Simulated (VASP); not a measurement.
# Cs2NaZnF6: single point with PBE

Crystal: Cs2NaZnF6.

```xyz
10
Lattice="0.0000 4.2587 4.2587 4.2587 0.0000 4.2587 4.2587 4.2587 0.0000" Properties=species:S:1:pos:R:3 pbc="T T T"
Zn    0.0000    0.0000    0.0000
F     1.9454    4.2587    4.2587
F     4.2587    1.9454    4.2587
F     6.5720    4.2587    4.2587
F     4.2587    6.5720    4.2587
F     4.2587    4.2587    1.9454
F     4.2587    4.2587    6.5720
Cs    2.1293    2.1293    2.1293
Cs    6.3880    6.3880    6.3880
Na    4.2587    4.2587    4.2587
```

* Program: VASP 6.6.1
* Task: single point
* Functional: PBE
* Potentials or basis: VASP PAW PBE potentials, release 64 (Zn, F, Cs_sv, Na_pv)
* Cutoff: 520 eV
* k mesh: 4 × 4 × 4
* Occupations: fermi-dirac, width 0.1 eV
* Spin: no spin polarisation

```yaml
Pressure: 7.2 GPa
Largest_force: 0.492 eV/Å
Band_gap_on_the_k_mesh: zero (an odd number of electrons rules out a gap without spin polarisation)
```

Forces in eV/Å, atoms in the order of the input:
```
Zn   0.000  0.000  0.000
F    0.492  0.000  0.000
F    0.000  0.492  0.000
F   -0.492  0.000  0.000
F    0.000 -0.492  0.000
F    0.000  0.000  0.492
F    0.000  0.000 -0.492
Cs   0.000  0.000  0.000
Cs   0.000  0.000  0.000
Na   0.000  0.000  0.000
```

Levels at points of the mesh, in eV from the Fermi level:
```tsv
k point	band 36	band 37	band 38	band 39	band 40	band 41	band 42	band 43	band 44	band 45
(0.00, 0.00, 0.00)	-0.43	-0.43	-0.43	-0.03	-0.03	6.80	8.46	8.46	9.02	9.02
(0.50, 0.00, 0.00)	-0.50	-0.47	-0.47	-0.09	-0.09	8.61	9.07	10.11	10.11	10.32
(0.50, 0.50, 0.00)	-0.53	-0.53	-0.52	-0.47	-0.03	8.94	9.36	9.43	9.50	10.23
```

Run time: 2.1 min on 1 thread of Intel(R) Xeon(R) Platinum 8375C CPU @ 2.90GHz (Ice Lake), with other jobs on the host, peak memory 0.35 GiB.

Caveat: the cell stands under pressure; spin-orbit coupling is left out, which moves the levels of the heavy elements; an odd number of electrons without spin polarisation forces a metal; a magnetic or distorted state may lie lower.
